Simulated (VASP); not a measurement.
# RaF2 (Fm-3m) in VASP: a series of runs

The runs below take RaF2 through single point, with PBE.

Everything below comes from runs of VASP 6.6.1. Logs are shortened: lines on timing, memory, paths and dates and some standing lists are left out, and cuts for length are marked.

## (1) The cell of the first run

It takes space group Fm-3m (No. 225, cubic). Conventional cell: a = 6.472 Å, b = 6.472 Å, c = 6.472 Å, α = 90.00°, β = 90.00°, γ = 90.00°. Ra (site symmetry m-3m) has 8 F at 2.80 Å within 3.7 Å. Within 3.7 Å of F (site symmetry -43m) lie 4 Ra at 2.80 Å and 6 F at 3.24 Å.

## (2) Single point, PBE

INCAR reads:

```
SYSTEM = RaF2
PREC = Accurate
ENCUT = 600
EDIFF = 1E-6
ISMEAR = 0
SIGMA = 0.1
LREAL = .False.
LASPH = .True.
NELM = 120
ALGO = Normal
ISIF = 2
LWAVE = .False.
LCHARG = .False.
GGA = PE
NBANDS = 19
GGA_COMPAT = .False.
```

KPOINTS reads:

```
Automatic mesh
0
Gamma
  6 6 6
  0 0 0
```

POSCAR reads:

```
RaF2
1.0
    0.0000000000      3.2362065514      3.2362065514
    3.2362065514      0.0000000000      3.2362065514
    3.2362065514      3.2362065514      0.0000000000
Ra F
1 2
Direct
    0.0000000000      0.0000000000      0.0000000000
    0.2500000000      0.2500000000      0.2500000000
    0.7500000000      0.7500000000      0.7500000000
```

Potentials or basis: VASP PAW PBE potentials, release 64 (Ra_sv, F).

Run with:

```
> cat potpaw_PBE.64/Ra_sv/POTCAR potpaw_PBE.64/F/POTCAR > POTCAR
> mpirun -np 1 vasp_std > vasp.out
```

OUTCAR:

```text
SYSTEM = RaF2
   PREC = Accurate
   ENCUT = 600
   EDIFF = 1E-6
   ISMEAR = 0
   LREAL = .False.
   LASPH = .True.
   NELM = 120
   ISIF = 2
   GGA = PE

 ion  position               nearest neighbor table
   1  0.000  0.000  0.000-
   2  0.250  0.250  0.250-
   3  0.750  0.750  0.750-

  LATTYP: Found a face centered cubic cell.
 ALAT       =     6.4724131028

  Lattice vectors:

 A1 = (   0.0000000000,   3.2362065514,   3.2362065514)
 A2 = (   3.2362065514,   0.0000000000,   3.2362065514)
 A3 = (   3.2362065514,   3.2362065514,   0.0000000000)

Analysis of symmetry for initial positions (statically):
=====================================================================
 Subroutine PRICEL returns:
 Original cell was already a primitive cell.

 Routine SETGRP: Setting up the symmetry group for a
 face centered cubic supercell.

 Subroutine GETGRP returns: Found 48 space group operations
 (whereof 48 operations were pure point group operations)
 out of a pool of 48 trial point group operations.

The static configuration has the point symmetry O_h .

Analysis of symmetry for dynamics (positions and initial velocities):
=====================================================================
 Subroutine PRICEL returns:
 Original cell was already a primitive cell.

 Routine SETGRP: Setting up the symmetry group for a
 face centered cubic supercell.

 Subroutine GETGRP returns: Found 48 space group operations
 (whereof 48 operations were pure point group operations)
 out of a pool of 48 trial point group operations.

The dynamic configuration has the point symmetry O_h .

 Subroutine INISYM returns: Found 48 space group operations
 (whereof 48 operations are pure point group operations),
 and found     1 'primitive' translations

----------------------------------------------------------------------------------------

                                     Primitive cell

  volume of cell :      67.7858

  direct lattice vectors                    reciprocal lattice vectors
     0.000000000  3.236206551  3.236206551    -0.154501881  0.154501881  0.154501881
     3.236206551  0.000000000  3.236206551     0.154501881 -0.154501881  0.154501881
     3.236206551  3.236206551  0.000000000     0.154501881  0.154501881 -0.154501881

  length of vectors
     4.576687196  4.576687196  4.576687196     0.267605108  0.267605108  0.267605108
[... 71 lines left out ...]
   LASPH  =      T    aspherical Exc in radial PAW
   ENCUT  =  600.0 eV  44.10 Ry    6.64 a.u.   9.14  9.14  9.14*2*pi/ulx,y,z
   NELM   =    120;   NELMIN=  2; NELMDL= -5     # of ELM steps
   EDIFF  = 0.1E-05   stopping-criterion for ELM
   LREAL  =      F    real-space projection
   EDIFFG = 0.1E-04   stopping-criterion for IOM
   NSW    =      0    number of steps for IOM
   IBRION =     -1    ionic relax: 0-MD 1-quasi-New 2-CG
   NFREE  =      0    steps in history (QN), initial steepest desc. (CG)
   ISIF   =      2    stress and relaxation
   ISYM   =      2    0-nonsym 1-usesym 2-fastsym
   POTIM  = 0.5000    time-step for ionic-motion
   TEBEG  =    0.0;   TEEND  =   0.0 temperature during run
   PSTRESS=    0.0 pullay stress
   NELECT =      24.0000    total number of electrons
   NUPDOWN=      -1.0000    fix difference up-down
   EMIN   =  10.00;   EMAX   =-10.00  energy-range for DOS
   EFERMI =   0.00;   METHOD = LEGACY
   ISMEAR =     0;   SIGMA  =   0.10  broadening in eV -4-tet -1-fermi 0-gaus
   EFERMI_NEDOS =   21; number of points for ismear=-14 and -15
   IALGO  =     38    algorithm
   IMIX   =      4    mixing-type and parameters
     AMIX     =   0.40;   BMIX     =  1.00
     AMIX_MAG =   1.60;   BMIX_MAG =  1.00
  volume/ion in A,a.u.               =      22.60       152.48
  Fermi-wavevector in a.u.,A,eV,Ry     =   1.158152  2.188591 18.249723  1.341317
  Thomas-Fermi vector in A             =   2.294757
   LORBIT       =      0    0 simple, 1 ext, 2 COOP (PROOUT), +10 PAW based schemes
   GGA     = PE    functional components
   LHFCALC =     F    Hartree Fock is set to
   AEXX    =    0.0000 exact exchange contribution
   IVDW    =     0    specifies the selected vdW correction
   LEPSILON=     F    determine dielectric tensor
   LRPA    =     F    only Hartree local field effects (RPA)
 non-spin polarized calculation
 Gauss-broadening in eV      SIGMA  =   0.10
  energy-cutoff  :      600.00
  volume of cell :       67.79
 maximum number of plane-waves:      2285
 NGX is ok and might be reduce to    40
   NGX = 19   NGY = 19   NGZ = 19

 number of electron      24.0000005 magnetization

 Free energy of the ion-electron system (eV)
  ---------------------------------------------------
  ext. energy  EPLUGINS =         0.00000000
  ---------------------------------------------------
  free energy    TOTEN  =       -16.33954452 eV

  energy without entropy =      -16.33954452  energy(sigma->0) =      -16.33954452

 E-fermi :  -0.7989     XC(G=0):  -8.5358

 val. band max:       -1.2593652781   @ k =  -0.3333   0.1667   0.0000
 cond. band min:       4.6495528651   @ k =   0.0000   0.0000   0.0000
 fundamental gap:      5.9089181432
 Fermi energy:        -0.7989322844

 k-point     1 :       0.0000    0.0000    0.0000
  band No.  band energies     occupation
      1     -26.2082      2.00000
      2     -20.2183      2.00000
      3     -20.1408      2.00000
      4      -7.7724      2.00000
      5      -7.7724      2.00000
      6      -7.7724      2.00000
[... 329 lines left out ...]
      6      -7.8353      2.00000
[... 11 lines left out ...]
     18      11.4294      0.00000
     19      11.5735      0.00000

------------------------ aborting loop because EDIFF is reached ----------------------------------------

  FORCE on cell =-STRESS in cart. coord.  units (eV):
  Direction    XX          YY          ZZ          XY          YZ          ZX
  --------------------------------------------------------------------------------------
  -------------------------------------------------------------------------------------
  Total       -0.3484794     -0.3484794     -0.3484794      0.0000000      0.0000000      0.0000000
  in kB       -8.2366193     -8.2366193     -8.2366193      0.0000000      0.0000000      0.0000000
  external PRESSURE =      -8.2366193 kB  Pullay stress =       0.0000000 kB

 VOLUME and BASIS-vectors are now :
 -----------------------------------------------------------------------------
  energy-cutoff  :      600.00
  volume of cell :       67.79
      direct lattice vectors                 reciprocal lattice vectors
     0.000000000  3.236206551  3.236206551    -0.154501881  0.154501881  0.154501881
     3.236206551  0.000000000  3.236206551     0.154501881 -0.154501881  0.154501881
     3.236206551  3.236206551  0.000000000     0.154501881  0.154501881 -0.154501881

 POSITION                                       TOTAL-FORCE (eV/Angst)
 -----------------------------------------------------------------------------------
      0.00000      0.00000      0.00000         0.000000     -0.000000      0.000000
      1.61810      1.61810      1.61810         0.000000      0.000000      0.000000
      4.85431      4.85431      4.85431        -0.000000     -0.000000     -0.000000
 -----------------------------------------------------------------------------------
    total drift:                                0.000000     -0.000000      0.000000

  FREE ENERGIE OF THE ION-ELECTRON SYSTEM (eV)
  ---------------------------------------------------
  free  energy   TOTEN  =       -16.3395445178 eV

  energy  without entropy=      -16.3395445178  energy(sigma->0) =      -16.33954452
```

stdout:

```text
POSCAR found type information on POSCAR RaF
 POSCAR found :  2 types and       3 ions
 scaLAPACK will be used
 LDA part: xc-table for (Slater+PW92), standard interpolation
 POSCAR, INCAR and KPOINTS ok, starting setup
 FFT: planning ... GRIDC
 FFT: planning ... GRID_SOFT
 FFT: planning ... GRID
 WAVECAR not read
 entering main loop
```

Wall time 85 s (1 thread of Intel Xeon 8259CL, shared host); peak memory 0.26 GiB.

What came out:

```yaml
Free_energy: -16.3395 eV
Pressure: -0.8 GPa
Band_gap_on_the_k_mesh: 5.91 eV (least direct gap 6.01 eV)
```

Caveat: spin-orbit coupling is left out, which moves the levels of the heavy elements. A k mesh can miss the band edges.

## (3) Single point, PBE

This run uses another cell than the first one, of 22.50 Å³/atom.

INCAR reads:

```
SYSTEM = RaF2
  PREC = Accurate
  ENCUT = 600
  EDIFF = 1E-6
  ISMEAR = 0
  SIGMA = 0.1
  LREAL = .FALSE.
  LASPH = .TRUE.
  NELM = 120
  ALGO = Normal
  ISIF = 2
  LWAVE = .FALSE.
  LCHARG = .FALSE.
  GGA = PE
  NBANDS = 19
  GGA_COMPAT = .FALSE.
```

KPOINTS reads:

```
regular mesh
0
G
  6 6 6
  0 0 0
```

POSCAR reads:

```
RaF2
1.0
    0.0000000000      3.2314830523      3.2314830523
    3.2314830523      0.0000000000      3.2314830523
    3.2314830523      3.2314830523      0.0000000000
Ra F
1 2
Direct
    0.0000000000      0.0000000000      0.0000000000
    0.2500000000      0.2500000000      0.2500000000
    0.7500000000      0.7500000000      0.7500000000
```

Potentials or basis: VASP PAW PBE potentials, release 64 (Ra_sv, F).

Run with:

```
> cat potpaw_PBE.64/Ra_sv/POTCAR potpaw_PBE.64/F/POTCAR > POTCAR
> mpirun -np 1 vasp_std > vasp.out
```

OUTCAR:

```text
SYSTEM = RaF2
   PREC = Accurate
   ENCUT = 600
   EDIFF = 1E-6
   ISMEAR = 0
   LREAL = .FALSE.
   LASPH = .TRUE.
   NELM = 120
   ISIF = 2
   GGA = PE

 ion  position               nearest neighbor table
   1  0.000  0.000  0.000-
   2  0.250  0.250  0.250-
   3  0.750  0.750  0.750-

  LATTYP: Found a face centered cubic cell.
 ALAT       =     6.4629661046

  Lattice vectors:

 A1 = (   0.0000000000,   3.2314830523,   3.2314830523)
[... 531 lines left out ...]

  FORCE on cell =-STRESS in cart. coord.  units (eV):
  Direction    XX          YY          ZZ          XY          YZ          ZX
  --------------------------------------------------------------------------------------
  -------------------------------------------------------------------------------------
  Total       -0.2667909     -0.2667909     -0.2667909      0.0000000      0.0000000      0.0000000
  in kB       -6.3335327     -6.3335327     -6.3335327      0.0000000      0.0000000      0.0000000
  external PRESSURE =      -6.3335327 kB  Pullay stress =       0.0000000 kB

 VOLUME and BASIS-vectors are now :
 -----------------------------------------------------------------------------
  energy-cutoff  :      600.00
  volume of cell :       67.49
      direct lattice vectors                 reciprocal lattice vectors
     0.000000000  3.231483052  3.231483052    -0.154727718  0.154727718  0.154727718
     3.231483052  0.000000000  3.231483052     0.154727718 -0.154727718  0.154727718
     3.231483052  3.231483052  0.000000000     0.154727718  0.154727718 -0.154727718

 POSITION                                       TOTAL-FORCE (eV/Angst)
 -----------------------------------------------------------------------------------
      0.00000      0.00000      0.00000         0.000000      0.000000      0.000000
      1.61574      1.61574      1.61574         0.000000      0.000000      0.000000
      4.84722      4.84722      4.84722        -0.000000     -0.000000     -0.000000
 -----------------------------------------------------------------------------------
    total drift:                                0.000000     -0.000000      0.000000

  FREE ENERGIE OF THE ION-ELECTRON SYSTEM (eV)
  ---------------------------------------------------
  free  energy   TOTEN  =       -16.3404815462 eV

  energy  without entropy=      -16.3404815461  energy(sigma->0) =      -16.34048155
```

stdout:

```text
POSCAR found type information on POSCAR RaF
 POSCAR found :  2 types and       3 ions
 scaLAPACK will be used
 LDA part: xc-table for (Slater+PW92), standard interpolation
 POSCAR, INCAR and KPOINTS ok, starting setup
 FFT: planning ... GRIDC
 FFT: planning ... GRID_SOFT
 FFT: planning ... GRID
 WAVECAR not read
 entering main loop
```

Wall time 99 s (1 thread of Intel Xeon 8259CL, shared host); peak memory 0.26 GiB.

Results:

- Free energy: -16.3405 eV
- Pressure: -0.6 GPa
- Band gap on the k mesh: 5.92 eV (least direct gap 6.02 eV)

Caveat: spin-orbit coupling is left out, which moves the levels of the heavy elements.

[end of part 1 of 2]
